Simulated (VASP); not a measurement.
# Sb in VASP: notebook

Sb is run at these levels: PBE; tasks: single point.

All numbers are computed with VASP 6.6.1; they aren't measurements. Logs are shortened: lines on timing, memory, paths and dates and some standing lists are left out, and cuts for length are marked.

## 1. The cell of the first run

The typed cell holds 2 atoms: a = 2.924 Å, b = 4.133 Å, c = 4.553 Å, α = 90.00°, β = 90.11°, γ = 90.00°.

## 2. Single point, PBE (biaxial strain in the a-b plane: -6.0 %)

INCAR

```
SYSTEM = Sb
ALGO = Normal
EDIFF = 1E-6
ENCUT = 520
GGA = PE
ISIF = 2
ISMEAR = 0
LASPH = .True.
LCHARG = .False.
LREAL = .False.
LWAVE = .False.
NBANDS = 12
NELM = 60
PREC = Accurate
SIGMA = 0.1
```

KPOINTS

```
k-points
0
Gamma
  14 10 10
  0 0 0
```

POSCAR

```
Sb
1.0
    2.9238492883      0.0000000000      0.0000000000
    0.0000000000      4.1326384385      0.0000000000
   -0.0089264398      0.0000000000      4.5533514089
Sb
2
Direct
    0.0000000077      0.7500000000      0.7499972479
    0.9999999923      0.2500000000      0.2500027521
```

Potentials or basis: VASP PAW PBE potentials, release 64 (Sb).

The run is started by

```console
$ cat potpaw_PBE.64/Sb/POTCAR > POTCAR
$ mpirun -np 1 vasp_std > vasp.out
```

OUTCAR:

```text
SYSTEM = Sb
   EDIFF = 1E-6
   ENCUT = 520
   GGA = PE
   ISIF = 2
   ISMEAR = 0
   LASPH = .True.
   LREAL = .False.
   NELM = 60
   PREC = Accurate

 ion  position               nearest neighbor table
   1  0.000  0.750  0.750-   2 3.07   2 3.07   2 3.07   2 3.07
   2  1.000  0.250  0.250-   1 3.07   1 3.07   1 3.07   1 3.07

  LATTYP: Found a simple monoclinic cell.
 ALAT       =     2.9238492883
 B/A-ratio  =     1.4134238913
 C/A-ratio  =     1.5573169851
 COS(beta)  =    -0.0019604071

  Lattice vectors:

 A1 = (   2.9238492883,   0.0000000000,   0.0000000000)
 A2 = (   0.0000000000,   4.1326384385,   0.0000000000)
 A3 = (  -0.0089264398,   0.0000000000,   4.5533514089)

Analysis of symmetry for initial positions (statically):
=====================================================================
 Subroutine PRICEL returns:
 Original cell was already a primitive cell.

 Routine SETGRP: Setting up the symmetry group for a
 simple monoclinic supercell.

 Subroutine GETGRP returns: Found  4 space group operations
 (whereof  2 operations were pure point group operations)
 out of a pool of  4 trial point group operations.

The static configuration has the point symmetry S_2 .
 The point group associated with its full space group is C_2h.

Analysis of symmetry for dynamics (positions and initial velocities):
=====================================================================
 Subroutine PRICEL returns:
 Original cell was already a primitive cell.

 Routine SETGRP: Setting up the symmetry group for a
 simple monoclinic supercell.

 Subroutine GETGRP returns: Found  4 space group operations
 (whereof  2 operations were pure point group operations)
 out of a pool of  4 trial point group operations.

The dynamic configuration has the point symmetry S_2 .
 The point group associated with its full space group is C_2h.

 Subroutine INISYM returns: Found  4 space group operations
 (whereof  2 operations are pure point group operations),
 and found     1 'primitive' translations

----------------------------------------------------------------------------------------

                                     Primitive cell

  volume of cell :      55.0191

  direct lattice vectors                    reciprocal lattice vectors
     2.923849288  0.000000000  0.000000000     0.342014892  0.000000000  0.000670490
     0.000000000  4.132638438  0.000000000     0.000000000  0.241976165  0.000000000
    -0.008926440  0.000000000  4.553351409     0.000000000  0.000000000  0.219618455

  length of vectors
[... 93 lines left out ...]
   NELECT =      10.0000    total number of electrons
   NUPDOWN=      -1.0000    fix difference up-down
   EMIN   =  10.00;   EMAX   =-10.00  energy-range for DOS
   EFERMI =   0.00;   METHOD = LEGACY
   ISMEAR =     0;   SIGMA  =   0.10  broadening in eV -4-tet -1-fermi 0-gaus
   EFERMI_NEDOS =   21; number of points for ismear=-14 and -15
   IALGO  =     38    algorithm
   IMIX   =      4    mixing-type and parameters
     AMIX     =   0.40;   BMIX     =  1.00
     AMIX_MAG =   1.60;   BMIX_MAG =  1.00
  volume/ion in A,a.u.               =      27.51       185.64
  Fermi-wavevector in a.u.,A,eV,Ry     =   0.927336  1.752410 11.700350  0.859951
  Thomas-Fermi vector in A             =   2.053394
   LORBIT       =      0    0 simple, 1 ext, 2 COOP (PROOUT), +10 PAW based schemes
   GGA     = PE    functional components
   LHFCALC =     F    Hartree Fock is set to
   AEXX    =    0.0000 exact exchange contribution
   IVDW    =     0    specifies the selected vdW correction
   LEPSILON=     F    determine dielectric tensor
   LRPA    =     F    only Hartree local field effects (RPA)
 non-spin polarized calculation
 Gauss-broadening in eV      SIGMA  =   0.10
  energy-cutoff  :      520.00
  volume of cell :       55.02
 maximum number of plane-waves:      1513
 NGX is ok and might be reduce to    24

 number of electron      10.0000000 magnetization

 number of electron       9.9999999 magnetization

 Free energy of the ion-electron system (eV)
  ---------------------------------------------------
  ext. energy  EPLUGINS =         0.00000000
  ---------------------------------------------------
  free energy    TOTEN  =        -8.03647482 eV

  energy without entropy =       -8.03259136  energy(sigma->0) =       -8.03453309

 E-fermi :   8.1873     XC(G=0):  -9.9767

 val. band max:        8.1798706373   @ k =   0.5000   0.3000   0.0000
 cond. band min:       8.2044088925   @ k =   0.3571   0.1000  -0.0000
 fundamental gap:      0.0245382552
 Fermi energy:         8.1873383678

 k-point     1 :       0.0000    0.0000    0.0000
  band No.  band energies     occupation
      1      -4.8531      2.00000
      2       0.2438      2.00000
      3       3.6498      2.00000
      4       4.8012      2.00000
      5      10.0937      0.00000
      6      11.0065      0.00000
      7      11.4483      0.00000
      8      12.6890      0.00000
      9      14.9461      0.00000
     10      15.2670      0.00000
     11      16.9998      0.00000
     12      17.3006      0.00000
[... 331 lines left out ...]
 k-point    24 :       0.5000    0.2000    0.0000
  band No.  band energies     occupation
      1      -1.3177      2.00000
      2       2.2658      2.00000
      3       3.0508      2.00000
      4       5.4411      2.00000
      5       6.5702      2.00000
      6       7.7269      2.00000
      7      12.2440      0.00000
      8      12.4062      0.00000
      9      12.4919      0.00000
     10      12.5049      0.00000
     11      14.8809      0.00000
     12      16.1200      0.00000

 [... further k-points ...]

------------------------ aborting loop because EDIFF is reached ----------------------------------------

  FORCE on cell =-STRESS in cart. coord.  units (eV):
  Direction    XX          YY          ZZ          XY          YZ          ZX
  --------------------------------------------------------------------------------------
  -------------------------------------------------------------------------------------
  Total        4.3277836      1.4629353      0.6444083      0.0000000      0.0000000      0.0157997
  in kB      126.0266974     42.6012293     18.7654148      0.0000000      0.0000000      0.4600939
  external PRESSURE =      62.4644471 kB  Pullay stress =       0.0000000 kB

 VOLUME and BASIS-vectors are now :
 -----------------------------------------------------------------------------
  energy-cutoff  :      520.00
  volume of cell :       55.02
      direct lattice vectors                 reciprocal lattice vectors
     2.923849288  0.000000000  0.000000000     0.342014892  0.000000000  0.000670490
     0.000000000  4.132638438  0.000000000     0.000000000  0.241976165  0.000000000
    -0.008926440  0.000000000  4.553351409     0.000000000  0.000000000  0.219618455

 POSITION                                       TOTAL-FORCE (eV/Angst)
 -----------------------------------------------------------------------------------
     -0.00669      3.09948      3.41500         0.000000     -0.000000      0.000060
      2.92162      1.03316      1.13835        -0.000000      0.000000     -0.000060
 -----------------------------------------------------------------------------------
    total drift:                               -0.000000      0.000000     -0.000000

  FREE ENERGIE OF THE ION-ELECTRON SYSTEM (eV)
  ---------------------------------------------------
  free  energy   TOTEN  =        -8.0364748238 eV

  energy  without entropy=       -8.0325913598  energy(sigma->0) =       -8.03453309
```

OSZICAR:

```text
N       E                     dE             d eps       ncg     rms          rms(c)
DAV:   1     0.324833481922E+02    0.32483E+02   -0.35395E+03 10368   0.659E+02
DAV:   2    -0.631076385503E+01   -0.38794E+02   -0.37463E+02 13568   0.106E+02
DAV:   3    -0.801708597486E+01   -0.17063E+01   -0.16778E+01 12832   0.244E+01
DAV:   4    -0.803118560801E+01   -0.14100E-01   -0.14095E-01 11928   0.267E+00
DAV:   5    -0.803134183209E+01   -0.15622E-03   -0.15622E-03 12472   0.306E-01    0.318E+00
DAV:   6    -0.803403617032E+01   -0.26943E-02   -0.13745E-03 12032   0.259E-01    0.191E+00
DAV:   7    -0.803634783852E+01   -0.23117E-02   -0.30969E-03 11620   0.389E-01    0.722E-02
DAV:   8    -0.803646677743E+01   -0.11894E-03   -0.16632E-04 12152   0.826E-02    0.197E-02
DAV:   9    -0.803647392493E+01   -0.71475E-05   -0.98544E-06 12264   0.202E-02    0.654E-03
DAV:  10    -0.803647482382E+01   -0.89890E-06   -0.16452E-06 11832   0.691E-03
   1 F= -.80364748E+01 E0= -.80345331E+01  d E =-.388346E-02
```

Run time: 54 s. Hardware: 1 thread of Intel Xeon 6975P-C (Granite Rapids), shared host; peak memory 0.36 GiB.

What came out:

```
Free energy            : -8.0365 eV
Pressure               : 6.2 GPa
Band gap on the k mesh : zero (bands 5 and 6 overlap by 8.37 eV)
```

Caveat: the cell differs from its parent crystal (biaxial strain in the a-b plane: -6.0 %); the stress differs along the axes, from 2 to 13 GPa; spin-orbit coupling is left out, which moves the levels of the heavy elements.

## 3. Single point, PBE (biaxial strain in the a-b plane: -6.0 %, then relaxed in part)

INCAR

```
ALGO = Normal
EDIFF = 1E-7
ENCUT = 520
GGA = PE
ISIF = 2
ISMEAR = 0
LASPH = T
LCHARG = F
LREAL = F
LWAVE = F
NBANDS = 12
NELM = 60
PREC = Accurate
SIGMA = 0.1
```

KPOINTS

```
k-points
0
Gamma
  14 10 10
```

POSCAR

```
Sb
1.0
    2.9238478988      0.0000000000      0.0028504982
    0.0000000000      4.1326384385      0.0000000000
   -0.0044873148      0.0000000000      4.6303857294
Sb
2
Direct
    0.0000000000      0.7500000000      0.7500000000
    1.0000000000      0.2500000000      0.2500000000
```

Potentials or basis: VASP PAW PBE potentials, release 64 (Sb).

The run is started by

```console
$ cat potpaw_PBE.64/Sb/POTCAR > POTCAR
$ mpirun -np 1 vasp_std > vasp.out
```

OUTCAR:

```text
EDIFF = 1E-7
   ENCUT = 520
   GGA = PE
   ISIF = 2
   ISMEAR = 0
   LASPH = T
   LREAL = F
   NELM = 60
   PREC = Accurate

 ion  position               nearest neighbor table
   1  0.000  0.750  0.750-   2 3.10   2 3.10   2 3.10   2 3.10
   2  0.000  0.250  0.250-   1 3.10   1 3.10   1 3.10   1 3.10

  LATTYP: Found a simple orthorhombic cell.
 ALAT       =     2.9238492883
 B/A-ratio  =     1.4134238913
 C/A-ratio  =     1.5836616211

  Lattice vectors:
[... 572 lines left out ...]

 [... further k-points ...]

------------------------ aborting loop because EDIFF is reached ----------------------------------------

  FORCE on cell =-STRESS in cart. coord.  units (eV):
  Direction    XX          YY          ZZ          XY          YZ          ZX
  --------------------------------------------------------------------------------------
  -------------------------------------------------------------------------------------
  Total        4.2734423      1.0009117      0.0013658      0.0000000     -0.0000000      0.0041649
  in kB      122.3738596     28.6620067      0.0391102      0.0000000     -0.0000000      0.1192661
  external PRESSURE =      50.3583255 kB  Pullay stress =       0.0000000 kB

 VOLUME and BASIS-vectors are now :
 -----------------------------------------------------------------------------
  energy-cutoff  :      520.00
  volume of cell :       55.95
      direct lattice vectors                 reciprocal lattice vectors
     2.923847899  0.000000000  0.002850498     0.342014732  0.000000000  0.000331447
     0.000000000  4.132638438  0.000000000     0.000000000  0.241976165  0.000000000
    -0.004487315  0.000000000  4.630385729    -0.000210547  0.000000000  0.215964525

 POSITION                                       TOTAL-FORCE (eV/Angst)
 -----------------------------------------------------------------------------------
     -0.00337      3.09948      3.47279         0.000000      0.000000      0.000000
     -0.00112      1.03316      1.15760        -0.000000      0.000000     -0.000000
 -----------------------------------------------------------------------------------
    total drift:                               -0.000000      0.000000     -0.000000

  FREE ENERGIE OF THE ION-ELECTRON SYSTEM (eV)
  ---------------------------------------------------
  free  energy   TOTEN  =        -8.0416711640 eV

  energy  without entropy=       -8.0370530802  energy(sigma->0) =       -8.03936212
```

OSZICAR:

```text
N       E                     dE             d eps       ncg     rms          rms(c)
DAV:   1     0.322432140499E+02    0.32243E+02   -0.35241E+03  6912   0.657E+02
DAV:   2    -0.635783078294E+01   -0.38601E+02   -0.37310E+02  9044   0.106E+02
DAV:   3    -0.802224206682E+01   -0.16644E+01   -0.16348E+01  8616   0.241E+01
DAV:   4    -0.803599467551E+01   -0.13753E-01   -0.13740E-01  7788   0.263E+00
DAV:   5    -0.803615079772E+01   -0.15612E-03   -0.15612E-03  8360   0.304E-01    0.309E+00
DAV:   6    -0.803909147014E+01   -0.29407E-02   -0.14912E-03  7888   0.263E-01    0.185E+00
DAV:   7    -0.804154436175E+01   -0.24529E-02   -0.33453E-03  7684   0.394E-01    0.728E-02
DAV:   8    -0.804166364600E+01   -0.11928E-03   -0.20185E-04  8084   0.894E-02    0.203E-02
DAV:   9    -0.804167038894E+01   -0.67429E-05   -0.93272E-06  8204   0.199E-02    0.796E-03
DAV:  10    -0.804167112964E+01   -0.74070E-06   -0.20282E-06  7912   0.763E-03    0.909E-04
DAV:  11    -0.804167116396E+01   -0.34324E-07   -0.10371E-07  6712   0.193E-03
   1 F= -.80416712E+01 E0= -.80393621E+01  d E =-.461808E-02
```

Wall time 38 s (1 thread of Intel Xeon 6975P-C (Granite Rapids), shared host); peak memory 0.29 GiB.

Results:

| Quantity | Value |
| --- | --- |
| Free energy | -8.0417 eV |
| Pressure | 5.0 GPa |
| Band gap on the k mesh | zero (bands 5 and 6 overlap by 8.03 eV) |

Stress tensor (GPa, compression positive):
```
12.24  0.00  0.01
 0.00  2.87  0.00
 0.01  0.00  0.00
```

Levels at points of the mesh, in eV from the Fermi level:
| k point | band 3 | band 4 | band 5 | band 6 | band 7 | band 8 |
| --- | --- | --- | --- | --- | --- | --- |
| (0.00, 0.00, 0.00) | -4.52 | -3.20 | 2.02 | 2.70 | 3.21 | 4.65 |
| (0.50, 0.00, 0.00) | -4.19 | -2.36 | -2.00 | -0.69 | 3.97 | 5.25 |
| (0.00, 0.50, 0.00) | -2.09 | -2.09 | -1.90 | -1.90 | 6.47 | 6.47 |
| (0.50, 0.50, 0.00) | -4.39 | -4.39 | 0.52 | 0.52 | 1.22 | 1.22 |
| (0.00, 0.00, 0.50) | -1.24 | -1.24 | -0.82 | -0.82 | 6.23 | 6.23 |
| (0.50, 0.00, 0.50) | -4.63 | -4.63 | 1.35 | 1.35 | 2.38 | 2.38 |
| (0.00, 0.50, 0.50) | -5.95 | -5.95 | 4.48 | 4.48 | 6.72 | 6.72 |
| (0.50, 0.50, 0.50) | -4.11 | -4.11 | -3.33 | -3.33 | 2.05 | 2.05 |

Caveat: the cell differs from its parent crystal (biaxial strain in the a-b plane: -6.0 %, then relaxed in part); the stress differs along the axes, from 0 to 12 GPa; spin-orbit coupling is left out, which moves the levels of the heavy elements.

## 4. Single point, PBE (biaxial strain in the a-b plane: +4.0 %, then relaxed in part)

INCAR

```
PREC = Accurate ; ENCUT = 520
EDIFF = 1E-7 ; ISMEAR = 0
SIGMA = 0.1 ; LREAL = F
LASPH = T ; NELM = 80
ALGO = Normal ; ISIF = 2
LWAVE = F ; LCHARG = T
GGA = PE ; LELF = T
LVHAR = T ; NBANDS = 12
```

KPOINTS

```
Automatic mesh
0
Gamma
  14 10 10
```

POSCAR

```
Sb
1.0
    3.2348963837      0.0000000000      0.0021299318
    0.0000000000      4.5722808255      0.0000000000
   -0.0070516572      0.0000000000      4.2555837973
Sb
2
Direct
    0.0000058576      0.7500000000      0.7499749934
    0.9999941424      0.2500000000      0.2500250066
```

The run is started by

```console
$ cat potpaw_PBE.64/Sb/POTCAR > POTCAR
$ mpirun -np 1 vasp_std > vasp.out
```

Run time: 58 s. Hardware: 1 thread of Intel Xeon 6975P-C (Granite Rapids), shared host; peak memory 0.39 GiB.

The run converged. Its results:

| Quantity | Value |
| --- | --- |
| Free energy | -8.1371 eV |
| Pressure | -2.2 GPa |
| Band gap on the k mesh | zero (bands 5 and 6 overlap by 7.60 eV) |

Stress tensor (GPa, compression positive):
```
-4.77  0.00  0.01
 0.00 -1.93  0.00
 0.01  0.00 -0.05
```

Levels at points of the mesh, in eV from the Fermi level:
```
           k point  band 1  band 2  band 3  band 4  band 5  band 6  band 7  band 8  band 9  band 10
(0.00, 0.00, 0.00)  -11.96   -7.11   -3.60   -2.79    2.52    2.53    3.34    3.67    6.40     6.53
(0.50, 0.00, 0.00)  -10.02   -5.12   -4.84   -2.03   -1.23   -1.16    4.61    4.81    4.95     5.29
(0.00, 0.50, 0.00)  -10.32  -10.32   -0.78   -0.78   -0.31   -0.31    4.07    4.07    7.33     7.33
(0.50, 0.50, 0.00)   -8.35   -8.35   -3.58   -3.58    0.83    0.83    1.69    1.69    6.12     6.12
(0.00, 0.00, 0.50)  -10.14  -10.14   -1.30   -1.30   -0.99   -0.99    4.22    4.22    8.17     8.18
(0.50, 0.00, 0.50)   -8.16   -8.16   -3.42   -3.42    0.33    0.33    0.99    0.99    5.51     5.51
(0.00, 0.50, 0.50)   -9.58   -9.58   -5.22   -5.22    4.48    4.48    5.27    5.27    8.75     8.75
(0.50, 0.50, 0.50)   -7.53   -7.53   -3.53   -3.53   -3.05   -3.05    2.39    2.39    6.89     6.89
```

Caveat: the cell differs from its parent crystal (biaxial strain in the a-b plane: +4.0 %, then relaxed in part); spin-orbit coupling is left out, which moves the levels of the heavy elements.

## 5. Summary

```csv
cell,gap on the mesh (eV),pressure (GPa)
"a = 2.924, b = 4.133, c = 4.553 Å, angles 90.0, 90.1, 90.0°, 2 atoms",none,6.2
"a = 2.924, b = 4.133, c = 4.630 Å, 2 atoms",none,5.0
"a = 3.235, b = 4.572, c = 4.256 Å, angles 90.0, 90.1, 90.0°, 2 atoms",none,-2.2
```

Alike in all rows: task single point; level PBE; potentials or basis VASP PAW PBE potentials, release 64 (Sb); no spin polarisation; k mesh 14 × 10 × 10; cutoff (eV) 520; smearing gaussian 0.1 eV.

Caveats: spin-orbit coupling is left out, which moves the levels of the heavy elements; the stress differs along the axes, from 2 to 13 GPa (at least some runs); the stress differs along the axes, from 0 to 12 GPa (at least some runs).

Absolute energies hang on the potentials; compare differences alone.

The gap in the log of VASP goes by the Fermi energy; the results here count the filled bands.